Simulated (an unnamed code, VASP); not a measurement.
## Pb: VASP beside the unnamed code

Contents of INCAR:

```
  PREC = Accurate
  ENCUT = 520
  EDIFF = 1E-7
  ISMEAR = 0
  SIGMA = 0.1
  LREAL = F
  LASPH = T
  NELM = 100
  ALGO = Normal
  ISIF = 2
  LWAVE = F
  LCHARG = T
  LELF = T
  LVHAR = T
  NBANDS = 13
```

The input KPOINTS:

```
regular mesh
0
Gamma
  11 11 11
```

The input POSCAR:

```
Pb
1.0
    0.0000000000      2.4375492138      2.4375492138
    2.4375492138      0.0000000000      2.4375492138
    2.4375492138      2.4375492138      0.0000000000
Pb
1
Direct
    0.0000000000      0.0000000000      0.0000000000
```

Input for the unnamed code:

```yaml
crystal:
  lattice:
    - [0.0, 2.4375492138, 2.4375492138]
    - [2.4375492138, 0.0, 2.4375492138]
    - [2.4375492138, 2.4375492138, 0.0]
  atoms:
    - { symbol: Pb, position: [0.0, 0.0, 0.0] }
hamiltonian:
  xc: lda
  pseudopotentials:
    kind: paw
    paw:
      Pb: "pseudopotentials/Pb.paw"
basis:
  ecutwfc: 420
  fft_grid_basis: typed
kpoints:
  mp_grid: { grid: [11, 11, 11], shift: [0, 0, 0] }
magnetization:
  spin_polarized: false
scf:
  occupations: { method: gaussian, width: 0.1 }
  lower_state_search: "off"
output:
  stress: true
```

Alike in both runs: task single point; functional LDA; k mesh 11 × 11 × 11; occupations gaussian, width 0.1 eV; no spin polarisation.

|  | VASP | unnamed code |
| --- | --- | --- |
| version | VASP 6.6.1 | unnamed code |
| potentials or method | VASP PAW LDA potentials, release 64 (Pb_d), cutoff 520 eV | plane waves (420 eV) with PAW, scalar-relativistic |
| valence electrons in the cell | 14 | 14 |

|  | VASP | unnamed code | unnamed code less VASP |
| --- | --- | --- | --- |
| pressure (GPa) | 0.0 | 0.0 | -0.06 |

LDA's correlation is that of Perdew and Zunger in VASP and of Perdew and Wang (1992) in the unnamed code.

Neither program's run includes spin-orbit coupling.

Run times:

|  | VASP | unnamed code |
| --- | --- | --- |
| wall time | not given | 0.99 s |
| run on | 1 core | 2 threads |
| processor | Intel Xeon Platinum 8375C (Ice Lake) | Arm Neoverse N1 |
| launch command | `mpirun -np 1 vasp_std > vasp.out` | `dft run input.yaml --threads 2 --pin off --max-ram 5120MiB --backend cpu --events-out ev --progress --plain --runs-dir out` |

Each run was timed once on a shared host, so it is rough. A run may also have computed things that aren't shown. The unnamed code was a development build.
